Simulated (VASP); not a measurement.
A run of VASP 6.6.1 is set up as follows.

Contents of INCAR:

```
PREC     = Accurate       # precision mode
ENCUT    = 500            # plane-wave cutoff, eV
EDIFF    = 1E-6           # SCF threshold, eV
ISMEAR   = -1             # smearing method
SIGMA    = 0.1            # smearing width, eV
LREAL    = F              # projectors in reciprocal space
LASPH    = T              # aspherical terms in the spheres
NELM     = 120            # most SCF steps
ALGO     = Normal         # electronic algorithm
ISIF     = 2              # what is computed and relaxed
LWAVE    = F              # write WAVECAR
LCHARG   = F              # write CHGCAR
GGA      = B5             # functional
ALDAX    = 1.0          
AGGAX    = 1.0          
AGGAC    = 1.0          
ALDAC    = 0.0          
NBANDS   = 10             # bands
GGA_COMPAT= F
```

File KPOINTS:

```
regular mesh
0
Gamma
  4 4 4
```

POSCAR

```
K
1.0
   -2.6617055092      2.6617055092      2.6617055092
    2.6617055092     -2.6617055092      2.6617055092
    2.6617055092      2.6617055092     -2.6617055092
K
1
Direct
    0.0000000000      0.0000000000      0.0000000000
```

Potentials or basis: VASP PAW PBE potentials, release 64 (K_sv).

Command:

```bash
$ cat potpaw_PBE.64/K_sv/POTCAR > POTCAR
$ mpirun -np 1 vasp_std > vasp.out
```

Q: Estimate the pressure.

A: 0.1 GPa.

Q: Estimate the band gap on the k mesh.

A: Zero (an odd number of electrons rules out a gap without spin polarisation).

Caveat: the k points lie up to 0.42 Å⁻¹ apart, too coarse for converged energies and pressures of a metal; the PAW data sets were made with another functional, which shifts forces and pressure a little.

Time and hardware: the BLYP single point behind this took 36 s of wall time on one MPI rank of Intel Xeon 8481C. The host was shared with other jobs, which can slow a run.
